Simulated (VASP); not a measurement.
# GaSi7O15 (a cell with a defect) in VASP: further runs

GaSi7O15 (a cell with a defect) is run at these levels: PBE; tasks: single point.

All numbers are computed with VASP 6.6.1; they aren't measurements. Logs are shortened: lines on timing, memory, paths and dates and some standing lists are left out, and cuts for length are marked.

## (1) The cell of the first run

The cell holds a defect, 23 atoms: a = 8.726 Å, b = 8.726 Å, c = 7.186 Å, α = 65.69°, β = 65.69°, γ = 48.63°.

## (2) Single point, PBE, collinear spin

The input, INCAR:

```
PREC     = Accurate       # precision mode
ENCUT    = 520            # plane-wave cutoff, eV
EDIFF    = 1E-6           # SCF threshold, eV
ISMEAR   = -1             # smearing method
SIGMA    = 0.01           # smearing width, eV
LREAL    = F              # projectors in reciprocal space
LASPH    = T              # aspherical terms in the spheres
NELM     = 200            # most SCF steps
ALGO     = Normal         # electronic algorithm
ISIF     = 2              # what is computed and relaxed
LWAVE    = F              # write WAVECAR
LCHARG   = T              # write CHGCAR
ISPIN    = 2              # spin polarisation
MAGMOM   = 0.043 0.043 0.043 0.043 0.043 0.043 0.043 0.043 0.043 0.043 0.043 0.043 0.043 0.043 0.043 0.043 0.043 0.043 0.043 0.043 0.043 0.043 0.043 # initial moments
LORBIT   = 11             # projections on sites
NUPDOWN  = 1.0            # fixed moment
GGA      = PE             # functional
LELF     = T              # ELF
LVHAR    = T            
NBANDS   = 86             # bands
GGA_COMPAT= F
```

The input, KPOINTS:

```
Automatic mesh
0
Gamma
  1 1 1
```

The input, POSCAR:

```
GaSi7O15
1.0
    0.0000000000      5.0813926900      7.0944098900
    5.0813926900      0.0000000000      7.0944098900
    5.0813926900      5.0813926900      0.0000000000
Si Ga O
7 1 15
Direct
    0.2552094746      0.2466137996      0.4960597606
    0.7366674661      0.7653940394      0.9940344372
    0.1156258962      0.6282290660      0.1198489181
    0.6233406465      0.1456044926      0.6136328337
    0.3942834174      0.8591764387      0.3744513052
    0.8848634978      0.3589799137      0.8768840282
    0.0144086464      0.0011376783      0.2543956133
    0.5100507066      0.4756776497      0.7456615340
    0.0240852629      0.3401494008      0.6402949978
    0.4980766719      0.8837052032      0.1250641073
    1.0776546619      0.7962190226      0.2113748227
    0.3937244343      0.2330909132      0.6122684720
    0.8861715661      0.6989567496      1.1320330139
    0.1600481489      0.9352291357      0.3973315249
    0.6910853568      0.3604271884      0.9042361416
    0.0328479720      0.1573193598      0.0391135988
    0.5443668124      0.6185635973      0.4849441106
    0.3735583341      0.0118098702      0.4740415785
    0.8091130446      0.5695501778      0.9238779949
    0.2419747630      0.6188094453      0.8817947129
    0.7711784883      0.1310510275      0.3852837964
    0.2420975986      0.3984136026      0.2686777259
    0.7417879989      0.9357519494      0.7807253103
```

Potentials or basis: VASP PAW PBE potentials, release 64 (Si, Ga_d, O).

Run with:

```sh
> cat potpaw_PBE.64/Si/POTCAR potpaw_PBE.64/Ga_d/POTCAR potpaw_PBE.64/O/POTCAR > POTCAR
> mpirun -np 1 vasp_gam > vasp.out
```

OUTCAR:

```text
PREC = Accurate
   ENCUT = 520
   EDIFF = 1E-6
   ISMEAR = -1
   LREAL = F
   LASPH = T
   NELM = 200
   ISIF = 2
   ISPIN = 2
   LORBIT = 11
   NUPDOWN = 1.0
   GGA = PE

 ion  position               nearest neighbor table
   1  0.255  0.247  0.496-   9 1.61  22 1.62  18 1.62  12 1.65   6 3.10   4 3.11   5 3.13   3 3.13

   2  0.737  0.765  0.994-  19 1.61  13 1.62  10 1.62  23 1.65   5 2.99   3 3.09   4 3.14
   3  0.116  0.628  0.120-  20 1.61  22 1.63  11 1.63  13 1.63   2 3.09   1 3.13
   4  0.623  0.146  0.614-  23 1.60  21 1.61  12 1.61   8 2.81   7 3.10   1 3.11   2 3.14
   5  0.394  0.859  0.374-  17 1.61  14 1.63  18 1.64  10 1.64   2 2.99   7 3.05   1 3.13
   6  0.885  0.359  0.877-  15 1.61  19 1.63   9 1.63  16 1.63   7 3.04   1 3.10
   7  0.014  0.001  0.254-  11 1.61  14 1.62  16 1.62  21 1.65   6 3.04   5 3.05   4 3.10
   8  0.510  0.476  0.746-  15 1.80  20 1.80  17 1.81   4 2.81
   9  0.024  0.340  0.640-   1 1.61   6 1.63
  10  0.498  0.884  0.125-   2 1.62   5 1.64
  11  0.078  0.796  0.211-   7 1.61   3 1.63
  12  0.394  0.233  0.612-   4 1.61   1 1.65
  13  0.886  0.699  0.132-   2 1.62   3 1.63
  14  0.160  0.935  0.397-   7 1.62   5 1.63
  15  0.691  0.360  0.904-   6 1.61   8 1.80
  16  0.033  0.157  0.039-   7 1.62   6 1.63
  17  0.544  0.619  0.485-   5 1.61   8 1.81
  18  0.374  0.012  0.474-   1 1.62   5 1.64
  19  0.809  0.570  0.924-   2 1.61   6 1.63
  20  0.242  0.619  0.882-   3 1.61   8 1.80
  21  0.771  0.131  0.385-   4 1.61   7 1.65
  22  0.242  0.398  0.269-   1 1.62   3 1.63
  23  0.742  0.936  0.781-   4 1.60   2 1.65

  LATTYP: Found a body centered tetragonal cell.
 ALAT       =     7.1861744579
 C/A-ratio  =     1.9744608015

  Lattice vectors:

 A1 = (  -5.0813926900,   0.0000000000,   7.0944098900)
 A2 = (   5.0813926900,   0.0000000000,   7.0944098900)
 A3 = (   0.0000000000,   5.0813926900,  -7.0944098900)

Analysis of symmetry for initial positions (statically):
=====================================================================
 Subroutine PRICEL returns:
 Original cell was already a primitive cell.

 Routine SETGRP: Setting up the symmetry group for a
 body centered tetragonal supercell.

 Subroutine GETGRP returns: Found  1 space group operations
 (whereof  1 operations were pure point group operations)
 out of a pool of 16 trial point group operations.

The static configuration has the point symmetry C_1 .

Analysis of symmetry for dynamics (positions and initial velocities):
[... 185 lines left out ...]
  ext. energy  EPLUGINS =         0.00000000
  ---------------------------------------------------
  free energy    TOTEN  =      -173.75743082 eV

  energy without entropy =     -173.75743082  energy(sigma->0) =     -173.75743082

 E-fermi :  -0.2136     XC(G=0):  -8.0488

 val. band max:        0.3270993888   @ k =   0.0000   0.0000   0.0000
 cond. band min:       1.4967890691   @ k =   0.0000   0.0000   0.0000
 fundamental gap:      1.1696896804
 Fermi energy:         0.6620795109

 spin component 1

 k-point     1 :       0.0000    0.0000    0.0000
  band No.  band energies     occupation
      1     -19.7945      1.00000
      2     -19.0890      1.00000
      3     -19.0555      1.00000
      4     -19.0208      1.00000
      5     -18.7829      1.00000
      6     -18.7574      1.00000
[... 69 lines left out ...]
     76       8.8210      0.00000
     77       8.9033      0.00000
 Fermi energy:        -0.2136007964

 spin component 2

 k-point     1 :       0.0000    0.0000    0.0000
  band No.  band energies     occupation
      1     -19.7551      1.00000
      2     -19.0520      1.00000
      3     -19.0197      1.00000
      4     -18.9696      1.00000
      5     -18.7697      1.00000
      6     -18.7465      1.00000
[... 69 lines left out ...]
     76       8.8405      0.00000
     77       8.9382      0.00000
 [bands above 77 left out]

------------------------ aborting loop because EDIFF is reached ----------------------------------------

  FORCE on cell =-STRESS in cart. coord.  units (eV):
  Direction    XX          YY          ZZ          XY          YZ          ZX
  --------------------------------------------------------------------------------------
  -------------------------------------------------------------------------------------
  Total       -0.3546872      3.3648577      2.8914577      0.0866158      0.0317079     -3.0122322
  in kB       -1.5511161     14.7151772     12.6449069      0.3787878      0.1386647    -13.1730773
  external PRESSURE =       8.6029893 kB  Pullay stress =       0.0000000 kB

 VOLUME and BASIS-vectors are now :
 -----------------------------------------------------------------------------
  energy-cutoff  :      520.00
  volume of cell :      366.36
      direct lattice vectors                 reciprocal lattice vectors
     0.000000000  5.081392690  7.094409890    -0.098398221  0.098398221  0.070478025
     5.081392690  0.000000000  7.094409890     0.098398221 -0.098398221  0.070478025
     5.081392690  5.081392690  0.000000000     0.098398221  0.098398221 -0.070478025

 POSITION                                       TOTAL-FORCE (eV/Angst)
 -----------------------------------------------------------------------------------
      3.77382      3.81749      3.56014         0.006941      0.015950      0.010157
      8.94035      8.79438     10.65624        -0.025658     -0.018795      0.014967
      3.80128      1.19654      5.27721         0.036033      0.026168     -0.015796
      3.85798      6.28555      5.45521         0.059704      0.006054      0.038889
      6.26855      3.90624      8.89256         0.031774     -0.014648      0.015605
      6.27991      8.95213      8.82434         0.000522      0.014825      0.054431
[... 15 lines left out ...]
      3.38975      2.59545      4.54405         0.015107     -0.008678     -0.004401
      8.72209      7.73649     11.90116         0.006045      0.021946     -0.036910
 -----------------------------------------------------------------------------------
    total drift:                               -0.001680      0.000569     -0.000408

  FREE ENERGIE OF THE ION-ELECTRON SYSTEM (eV)
  ---------------------------------------------------
  free  energy   TOTEN  =      -173.7574308203 eV

  energy  without entropy=     -173.7574308203  energy(sigma->0) =     -173.75743082

 total charge

# of ion       s       p       d       tot
------------------------------------------
    1        0.640   0.979   0.000   1.619
    2        0.639   0.981   0.000   1.620
    3        0.640   0.980   0.000   1.620
    4        0.669   0.943   0.000   1.613
    5        0.647   0.983   0.000   1.630
    6        0.642   0.983   0.000   1.624
[... 15 lines left out ...]
   22        1.546   3.694   0.000   5.240
   23        1.552   3.671   0.000   5.223
--------------------------------------------------
tot         28.505  62.609  10.227 101.340

 magnetization (x)

# of ion       s       p       d       tot
------------------------------------------
    1        0.004   0.003   0.000   0.007
    2        0.002   0.002   0.000   0.003
    3        0.001   0.001   0.000   0.002
    4        0.051   0.083   0.000   0.134
    5        0.003   0.002   0.000   0.006
    6        0.002   0.002   0.000   0.004
[... 15 lines left out ...]
   22        0.000   0.001   0.000   0.001
   23        0.006   0.045   0.000   0.051
--------------------------------------------------
tot          0.128   0.414   0.023   0.566
```

OSZICAR:

```text
N       E                     dE             d eps       ncg     rms          rms(c)
DAV:   1     0.165103786190E+04    0.16510E+04   -0.67866E+04   372   0.165E+03
DAV:   2     0.391375256820E+02   -0.16119E+04   -0.15229E+04   440   0.471E+02
DAV:   3    -0.186184205597E+03   -0.22532E+03   -0.22222E+03   372   0.181E+02
DAV:   4    -0.198235599162E+03   -0.12051E+02   -0.11947E+02   424   0.454E+01
DAV:   5    -0.198625342770E+03   -0.38974E+00   -0.38837E+00   432   0.779E+00    0.388E+01
DAV:   6    -0.173457099311E+03    0.25168E+02   -0.99628E+01   512   0.479E+01    0.172E+01
DAV:   7    -0.173768732169E+03   -0.31163E+00   -0.60987E+00   416   0.795E+00    0.732E+00
DAV:   8    -0.173734036278E+03    0.34696E-01   -0.53573E-01   450   0.322E+00    0.281E+00
DAV:   9    -0.173743517452E+03   -0.94812E-02   -0.72143E-02   432   0.135E+00    0.125E+00
DAV:  10    -0.173754301723E+03   -0.10784E-01   -0.29143E-02   410   0.662E-01    0.422E-01
DAV:  11    -0.173756179318E+03   -0.18776E-02   -0.26028E-03   488   0.334E-01    0.240E-01
DAV:  12    -0.173757294204E+03   -0.11149E-02   -0.16496E-03   410   0.185E-01    0.659E-02
DAV:  13    -0.173757385775E+03   -0.91572E-04   -0.21765E-04   440   0.758E-02    0.317E-02
DAV:  14    -0.173757426145E+03   -0.40369E-04   -0.89656E-05   400   0.439E-02    0.183E-02
DAV:  15    -0.173757429747E+03   -0.36022E-05   -0.13797E-05   440   0.189E-02    0.106E-02
DAV:  16    -0.173757430761E+03   -0.10141E-05   -0.52433E-06   392   0.974E-03    0.592E-03
DAV:  17    -0.173757430820E+03   -0.59261E-07   -0.41757E-07   272   0.404E-03
   1 F= -.17375743E+03 E0= -.17375743E+03  d E =-.105340E-10  mag=     1.0000
```

It took 90 s on 1 thread of AMD EPYC 9R45 (Zen 5), shared host; peak memory 0.73 GiB.

What came out:

- Free energy: -173.7574 eV
- Pressure: 0.9 GPa
- Largest force: 0.072 eV/Å
- Net moment: 1.00 μB per cell
- Site moments: Si +0.01, +0.00, +0.13 (each value once); Ga +0.11; O +0.00, +0.04, -0.00, +0.05 (each value once) μB
- Valence electrons inside the program's atomic spheres: Si 1.62, 1.61, 1.63 (each value once); Ga 11.80; O 5.24, 5.23, 5.22, 5.14, 5.13, 5.25 (each value once)

Forces on the atoms (eV/Å):
```
Si   0.007  0.016  0.010
Si  -0.026 -0.019  0.015
Si   0.036  0.026 -0.016
Si   0.060  0.006  0.039
Si   0.032 -0.015  0.016
Si   0.001  0.015  0.054
Si   0.022  0.008 -0.022
Ga  -0.023 -0.004 -0.018
O    0.013  0.020  0.000
O    0.015  0.012 -0.012
O   -0.010 -0.014 -0.009
O   -0.020 -0.035 -0.020
O   -0.008  0.006  0.014
O   -0.009  0.001  0.012
O    0.001 -0.025 -0.029
O    0.000 -0.022  0.003
O   -0.018  0.028 -0.014
O   -0.008 -0.013 -0.012
O   -0.012 -0.004 -0.009
O   -0.034 -0.009  0.019
O   -0.040  0.008  0.019
O    0.015 -0.009 -0.004
O    0.006  0.022 -0.037
```

Stress tensor (GPa, compression positive):
```
-0.16  0.04 -1.32
 0.04  1.47  0.01
-1.32  0.01  1.26
```

Caveat: the k points lie up to 0.98 Å⁻¹ apart, too coarse for converged energies, forces and pressures; the total moment is fixed, so each spin has its own Fermi level and the state may be an excited one.

## (3) Single point, PBE, collinear spin

The input, INCAR:

```
PREC = Accurate
ENCUT = 520
EDIFF = 1E-6
ISMEAR = -1
SIGMA = 0.01
LREAL = False
LASPH = True
NELM = 200
ALGO = Normal
ISIF = 2
LWAVE = False
LCHARG = False
ISPIN = 2
MAGMOM = 0.043 0.043 0.043 0.043 0.043 0.043 0.043 0.043 0.043 0.043 0.043 0.043 0.043 0.043 0.043 0.043 0.043 0.043 0.043 0.043 0.043 0.043 0.043
LORBIT = 11
NUPDOWN = 1.0
GGA = PE
NBANDS = 86
GGA_COMPAT = False
```

KPOINTS is that of step 2.

The input, POSCAR:

```
GaSi7O15
1.0
    0.0000000000      5.0813926900      7.0944098900
    5.0813926900      0.0000000000      7.0944098900
    5.0813926900      5.0813926900      0.0000000000
Si Ga O
7 1 15
Direct
    0.2598094890      0.2448051379      0.5104204929
    0.7579942177      0.7455043347      0.9923955952
    0.1300199363      0.6165247492      0.1357652692
    0.6377848274      0.1339625180      0.6283103934
    0.3751792464      0.8716262155      0.3607591524
    0.8782389422      0.3774309639      0.8520477206
   -0.0058988921      0.0235938099      0.2347910622
    0.5024352255      0.4858263930      0.7401851318
    0.1279807429      0.2488462295      0.7486053176
    0.6110233910      0.7487098567      0.2213887562
    1.0322782820      0.8406447950      0.1733364725
    0.4716732780      0.2058443837      0.5113763119
    0.9839141559      0.6555311511      1.0111422427
    0.2116930631      0.9789712953      0.2149999977
    0.7643516191      0.3997112315      0.7040944261
   -0.1471322508      0.2465350216      0.0883523024
    0.3441871873      0.7123559383      0.5603571532
    0.3348000557      0.0550261656      0.4267055464
    0.7853574687      0.6084262502      0.8673355059
    0.3678155385      0.4987983301      1.0084705364
    0.8646633710      0.0434166667      0.4780643842
    0.1210289278      0.4696311926      0.3659045077
    0.6432358642      0.9879950880      0.8570486966
```

Potentials or basis: VASP PAW PBE potentials, release 64 (Si, Ga_d, O).

Run with:

```sh
> cat potpaw_PBE.64/Si/POTCAR potpaw_PBE.64/Ga_d/POTCAR potpaw_PBE.64/O/POTCAR > POTCAR
> mpirun -np 1 vasp_gam > vasp.out
```

It took 82 s on 1 thread of AMD EPYC 9R45 (Zen 5), shared host; peak memory 0.73 GiB.

Results (log left out):

```
Free energy                                           : -173.7553 eV
Pressure                                              : 0.9 GPa
Largest force                                         : 0.070 eV/Å
Net moment                                            : 1.00 μB per cell
Site moments                                          : Si +0.00, +0.01, +0.13 (each value once); Ga +0.11; O +0.00, +0.05, -0.00, +0.04 (each value once) μB
Valence electrons inside the program's atomic spheres : Si 1.62, 1.61, 1.63 (each value once); Ga 11.80; O 5.23, 5.24, 5.13, 5.14, 5.25, 5.22 (each value once)
```

Forces on the atoms (eV/Å):
```
Si  -0.051  0.041  0.025
Si  -0.013 -0.004  0.017
Si   0.058 -0.018 -0.032
Si   0.051 -0.001  0.035
Si  -0.013 -0.006  0.053
Si   0.023  0.011  0.025
Si   0.032 -0.002 -0.013
Ga  -0.021  0.006 -0.013
O    0.023  0.009 -0.011
O    0.023 -0.001 -0.008
O   -0.017  0.022 -0.002
O    0.022 -0.035 -0.014
O    0.010  0.005  0.011
O   -0.004 -0.002  0.009
O   -0.029 -0.034 -0.020
O   -0.001 -0.008 -0.002
O   -0.002  0.015 -0.037
O    0.010 -0.014 -0.025
O   -0.006  0.005 -0.019
O   -0.028  0.016  0.024
O   -0.045 -0.001  0.016
O   -0.011 -0.020  0.005
O   -0.011  0.014 -0.025
```

Stress tensor (GPa, compression positive):
```
-0.24 -0.02 -1.38
-0.02  1.65  0.11
-1.38  0.11  1.35
```

Caveat: the k points lie up to 0.98 Å⁻¹ apart, too coarse for converged energies, forces and pressures; the total moment is fixed, so each spin has its own Fermi level and the state may be an excited one.
